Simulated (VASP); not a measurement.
Input of a VASP 6.6.1 run:

Contents of INCAR:

```
SYSTEM = SrNbB2
ALGO     = Normal         ! electronic algorithm
EDIFF    = 1E-7           ! SCF threshold, eV
EDIFFG   = -0.04          ! ionic threshold
ENCUT    = 500            ! plane-wave cutoff, eV
GGA      = PE             ! functional
GGA_COMPAT= .FALSE.      
IBRION   = 2              ! ionic algorithm
ISIF     = 3              ! what is computed and relaxed
ISMEAR   = 0              ! smearing method
LASPH    = .TRUE.         ! aspherical terms in the spheres
LCHARG   = .FALSE.        ! write CHGCAR
LREAL    = .FALSE.        ! projectors in reciprocal space
LWAVE    = .FALSE.        ! write WAVECAR
NELM     = 120            ! most SCF steps
NELMIN   = 4            
NSW      = 90             ! ionic steps
PREC     = Accurate       ! precision mode
SIGMA    = 0.1            ! smearing width, eV
```

Contents of KPOINTS:

```
k-points
0
G
  6 6 4
  0 0 0
```

POSCAR

```
SrNbB2
1.0
    4.3054875300      0.0000000000      0.0000000000
   -2.1527437600      3.7286615700      0.0000000000
    0.0000000000      0.0000000000      4.7558078300
Sr Nb B
1 1 2
Direct
    0.6666666700      0.3333333300      0.0000000000
    0.0000000000      0.0000000000      0.5000000000
    0.0000000000      0.0000000000      0.0000000000
    0.3333333300      0.6666666700      0.0000000000
```

Potentials or basis: VASP PAW PBE potentials, release 64 (Sr_sv, Nb_sv, B).

Launch:

```sh
$ cat potpaw_PBE.64/Sr_sv/POTCAR potpaw_PBE.64/Nb_sv/POTCAR potpaw_PBE.64/B/POTCAR > POTCAR
$ mpirun -np 1 vasp_std > vasp.out
```

**Question.** Estimate the space group after relaxing (to 0.1 Å).

**Answer.** P-6m2 (No. 187).

**Question.** Estimate the relaxed volume.

**Answer.** 20.23 Å³/atom.

**Question.** What does it give for the relaxed cell?

**Answer.** a = 4.576 Å, b = 4.576 Å, c = 4.464 Å, α = 90.00°, β = 90.00°, γ = 120.00°.

**Question.** What does it give for the band gap on the k mesh?

**Answer.** Zero (an odd number of electrons rules out a gap without spin polarisation).

Final structure:
```
CELL_PARAMETERS angstrom
4.57583 0.00000 0.00000
-2.28792 3.96279 0.00000
0.00000 0.00000 4.46354
ATOMIC_POSITIONS crystal
Sr 0.66667 0.33333 0.00000
Nb 0.00000 0.00000 0.50000
B 0.00000 0.00000 0.00000
B 0.33333 0.66667 0.00000
```

Caveat: the highest band is partly filled, so the run has too few bands; an odd number of electrons without spin polarisation forces a metal; a magnetic or distorted state may lie lower.

Run time: the PBE cell relaxation behind this (4 atoms in its input) needed 2.3 min of wall time on one MPI rank of Intel Xeon 8481C. The host was shared, so the time is rough.
